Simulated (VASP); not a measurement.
WS: relaxation of cell and atoms with B3LYP

WS:

```
W S
1.0
     3.00789    0.00000    0.00000
     0.00000    3.00789    0.00000
     0.00000    0.00000    3.00789
W S
1 1
Direct
  0.50000 0.50000 0.50000
  0.00000 0.00000 0.00000
```

```yaml
Program: VASP 6.6.1
Task: relaxation of cell and atoms
Functional: B3LYP
Potentials_or_basis: VASP PAW PBE potentials, release 64 (W_sv, S)
Cutoff: 600 eV
k_mesh: 5 × 5 × 5
Occupations: fermi-dirac, width 0.05 eV
Spin: no spin polarisation
Dipole_correction: no
Grid_for_exact_exchange_PRECFOCK: Normal
Further_INCAR_settings: ALGO = Normal; EDIFF = 1e-06; IBRION = 2; EDIFFG = -0.01; NSW = 60; ISIF = 3
Share_of_exact_exchange: 0.2
```

The relaxed volume is 13.91 Å³/atom and the relaxed cell is a = 3.030 Å, b = 3.030 Å, c = 3.030 Å, α = 90.00°, β = 90.00°, γ = 90.00°. The space group after relaxing (to 0.1 Å) is Pm-3m (No. 221). The energy gained by relaxing is 5.0 meV/atom. The ionic steps are 3, the pressure after relaxing is -0.1 GPa and the band gap on the k mesh is zero (bands 10 and 11 overlap by 2.61 eV).

Step by step:
```csv
step,energy change (eV),largest force (eV/Å),pressure (GPa),volume (Å³)
1,0.0000,0.0000,5.45,27.21
2,0.0286,0.0000,-9.37,29.08
3,-0.0100,0.0000,-0.09,27.82
```

Final structure:
```cif
data_structure
_symmetry_space_group_name_H-M 'P 1'
_symmetry_Int_Tables_number 1
_cell_length_a 3.0302
_cell_length_b 3.0302
_cell_length_c 3.0302
_cell_angle_alpha 90.000
_cell_angle_beta 90.000
_cell_angle_gamma 90.000
_cell_volume 27.82
loop_
_atom_site_label
_atom_site_type_symbol
_atom_site_fract_x
_atom_site_fract_y
_atom_site_fract_z
_atom_site_occupancy
W1 W 0.50000 0.50000 0.50000 1
S1 S 0.00000 0.00000 0.00000 1
```

Levels at points of the mesh, in eV from the Fermi level:
| k point | band 7 | band 8 | band 9 | band 10 | band 11 | band 12 | band 13 | band 14 |
| --- | --- | --- | --- | --- | --- | --- | --- | --- |
| (0.00, 0.00, 0.00) | -5.74 | -4.06 | -4.06 | -4.06 | 1.19 | 1.19 | 1.19 | 2.55 |

It took 64 min on 1 thread of Intel Xeon 8259CL, on a shared host, peak memory 0.17 GiB.

Caveat: the k points lie up to 0.41 Å⁻¹ apart in the final cell, too coarse for converged energies and pressures of a metal; the PAW data sets were made with another functional, which shifts forces and pressure a little; spin-orbit coupling is left out, which moves the levels of the heavy elements.
